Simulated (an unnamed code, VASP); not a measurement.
# Cu3O2: VASP beside the unnamed code

File INCAR:

```
PREC     = Accurate       # precision mode
ENCUT    = 520            # plane-wave cutoff, eV
EDIFF    = 1E-6           # SCF threshold, eV
ISMEAR   = 0              # smearing method
SIGMA    = 0.15           # smearing width, eV
LREAL    = False          # projectors in reciprocal space
LASPH    = True           # aspherical terms in the spheres
NELM     = 60             # most SCF steps
ALGO     = Normal         # electronic algorithm
ISIF     = 2              # what is computed and relaxed
LWAVE    = False          # write WAVECAR
LCHARG   = False          # write CHGCAR
NBANDS   = 30             # bands
```

KPOINTS

```
Automatic mesh
0
Gamma
  14 14 14
```

POSCAR

```
Cu3O2
1.0
   -2.0136500000      2.0136500000      3.3014000000
    2.0136500000     -2.0136500000      3.3014000000
    2.0136500000      2.0136500000     -3.3014000000
Cu O
3 2
Direct
    0.2500000000      0.7500000000      0.5000000000
    0.7500000000      0.2500000000      0.5000000000
    0.0000000000      0.0000000000      0.0000000000
    0.0000000000      0.5000000000      0.5000000000
    0.5000000000      0.0000000000      0.5000000000
```

Input for the unnamed code:

```yaml
crystal:
  lattice:
    - [-2.01365, 2.01365, 3.3014]
    - [2.01365, -2.01365, 3.3014]
    - [2.01365, 2.01365, -3.3014]
  atoms:
    - { symbol: Cu, position: [0.25, 0.75, 0.5] }
    - { symbol: Cu, position: [0.75, 0.25, 0.5] }
    - { symbol: Cu, position: [0.0, 0.0, 0.0] }
    - { symbol: O, position: [0.0, 0.5, 0.5] }
    - { symbol: O, position: [0.5, 0.0, 0.5] }
basis:
  ecutwfc: 520.0
kpoints:
  mp_grid: { grid: [14, 14, 14] }
hamiltonian:
  xc: lda
  pseudopotentials: { kind: paw, paw: { folder: soft_1 } }
scf:
  occupations: { method: gaussian, width: 0.15 }
output:
  forces: true
  stress: true
  eigenvalues: true
```

Alike in both runs: task single point; functional LDA; k mesh 14 × 14 × 14; occupations gaussian, width 0.15 eV; no spin polarisation.

|  | VASP | unnamed code |
| --- | --- | --- |
| version | VASP 6.6.1 | unnamed code |
| potentials or method | VASP PAW LDA potentials, release 64 (Cu, O), cutoff 520 eV | scalar-relativistic, plane waves, PAW |
| valence electrons in the cell | 45 | 69 |

The unnamed code gave:

| Item | Value |
| --- | --- |
| gap on the k mesh at the Fermi level (eV) | none |
| pressure (GPa) | 23.2 |
| traceless stress, the component that is largest in VASP (GPa) | 43.31 |

Problem. Estimate VASP's values.

Solution. gap on the k mesh at the Fermi level (eV): none; pressure (GPa): 25.4; traceless stress, the component that is largest in VASP (GPa): 46.80.

LDA's correlation is that of Perdew and Zunger in VASP and of Perdew and Wang (1992) in the unnamed code. A gap of «none» marks a metal or a gap that the smearing closes. VASP's potentials hold 45 valence electrons a cell and the unnamed code's 69, so a difference there can come from the potentials and not from the codes.

Cost of the runs:

|  | VASP | unnamed code |
| --- | --- | --- |
| wall time | not given | 25 s |
| run on | 1 core | 4 threads |
| processor | Intel Xeon Platinum 8375C (Ice Lake) | Arm Neoverse N1 |
| launch command | `mpirun -np 1 vasp_std > vasp.out` | `dft run input.yaml --threads 4 --pin off --max-ram 8192MiB --backend cpu --events-out ev --progress --plain --runs-dir out` |

Each time is that of a single run on a shared host, so it is rough. A time includes anything else that the run computed. The unnamed code was a development build.
